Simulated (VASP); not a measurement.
The system is Be3TeSe2.

```
CELL_PARAMETERS angstrom
4.57718 0.00000 0.00000
-2.28859 3.96395 0.00000
0.00000 0.00000 6.40328
ATOMIC_POSITIONS crystal
Be 0.50000 0.00000 0.00000
Be 0.00000 0.50000 0.00000
Be 0.50000 0.50000 0.00000
Te 0.00000 0.00000 0.00000
Se 0.33333 0.66667 0.25056
Se 0.66667 0.33333 0.74944
```

The cell was generated, and may not be a known phase.

- Program: VASP 6.6.1
- Task: relaxation of cell and atoms
- Functional: PBE
- Potentials or basis: VASP PAW PBE potentials, release 64 (Be, Te, Se)
- Cutoff: 600 eV
- k mesh: 3 × 3 × 2
- Occupations: gaussian, width 0.15 eV
- Spin: no spin polarisation

At the start: pressure 24.6 GPa; volume 19.36 Å³/atom.

Problem. How do energy, volume and symmetry change on relaxing?

Solution. Over 6 steps the energy falls by 676.2 meV/atom and the volume is 27.86 Å³/atom (+43.9 %); space group P-3m1 (No. 164, to 0.1 Å) before and after.

The path:
| step | energy change (eV) | largest force (eV/Å) | pressure (GPa) | volume (Å³) |
| --- | --- | --- | --- | --- |
| 1 | 0.0000 | 3.3085 | 24.58 | 116.18 |
| 2 | -2.1452 | 2.9926 | -5.08 | 173.30 |
| 3 | -2.6321 | 1.7381 | 0.36 | 151.15 |
| 4 | -3.3517 | 1.5679 | -0.11 | 156.35 |
| 5 | -4.0386 | 0.1579 | -0.23 | 168.26 |
| 6 | -4.0569 | 0.0432 | -0.32 | 167.16 |

Final structure:
```
Be Te Se
1.0
     5.80116    0.00000    0.00000
    -2.90058    5.02395    0.00000
     0.00000    0.00000    5.73546
Be Te Se
3 1 2
Direct
  0.50000 0.00000 0.00000
  0.00000 0.50000 0.00000
  0.50000 0.50000 0.00000
  0.00000 0.00000 0.00000
  0.33333 0.66667 0.23046
  0.66667 0.33333 0.76954
```

Caveat: the k points lie up to 0.55 Å⁻¹ apart in the final cell; the volume moved by over 15 % at a fixed basis, so the end points are rough; this functional lacks dispersion, which binds layers or chains, so the pressure and a relaxed spacing across them are unreliable; the relaxation stopped at a loose force limit of 0.08 eV/Å, so its end isn't a converged minimum.

Cost: the PBE cell relaxation behind this (6 atoms in its input) took 2.3 min (wall time) on one MPI rank of Intel Xeon (Emerald Rapids). The command was `mpirun -np 1 vasp_std > vasp.out`. The host was shared with other jobs.
